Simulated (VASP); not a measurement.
A run of VASP 6.6.1 is set up as follows.

The input POSCAR:

```
TiAl3
1.0
   -1.9120003552      1.8355203410      4.2819150380
    1.9120003552     -1.8355203410      4.2819150380
    1.9120003552      1.8355203410     -4.2819150380
Ti Al
1 3
Direct
    0.0000000000      0.0000000000      0.0000000000
    0.5000000000      0.5000000000      0.0000000000
    0.7500000000      0.2500000000      0.5000000000
    0.2500000000      0.7500000000      0.5000000000
```

Contents of INCAR.step1:

```
PREC = Accurate
ENCUT = 520
ISMEAR = 0
SIGMA = 0.15
LREAL = F
LASPH = T
NELM = 60
NBANDS = 18
GGA = PE
ALGO = Normal
EDIFF = 1E-4
LWAVE = T
LCHARG = F
```

File INCAR.step2:

```
PREC = Accurate
ENCUT = 520
EDIFF = 1E-6
ISMEAR = 0
SIGMA = 0.15
LREAL = F
LASPH = T
NELM = 60
ALGO = Normal
ISIF = 2
LWAVE = F
LCHARG = F
METAGGA = R2SCAN
LMIXTAU = T
NBANDS = 18
ISTART = 1
```

The input KPOINTS:

```
Automatic mesh
0
Gamma
  18 18 18
```

Potentials or basis: VASP PAW PBE potentials, release 64 (Ti_sv, Al).

The run is started by

```sh
$ cat potpaw_PBE.64/Ti_sv/POTCAR potpaw_PBE.64/Al/POTCAR > POTCAR
$ cp INCAR.step1 INCAR
$ mpirun -np 1 vasp_std > vasp.out
$ cp INCAR.step2 INCAR
$ mpirun -np 1 vasp_std > vasp.out
```

Task: Predict the largest force.

Result: 0.016 eV/Å.

Task: What does it give for the pressure?

Result: 5.1 GPa.

Task: What does it give for the band gap on the k mesh?

Result: Zero (an odd number of electrons rules out a gap without spin polarisation).

Stress tensor (GPa, compression positive):
```
4.28 0.00 0.00
0.00 8.83 0.00
0.00 0.00 2.15
```

Caveat: the cell differs from its parent crystal (strain -0.0400 x Voigt [0, 1, 0, 0, 0, 0]); the stress differs along the axes, from 2 to 9 GPa; the PAW data sets were made with another functional, which shifts forces and pressure a little.

Run time: the r2SCAN single point behind this (4 atoms in its input) needed 2.8 h of wall time on one MPI rank of virtual AMD Turin. The host was shared with other jobs, which can slow a run.
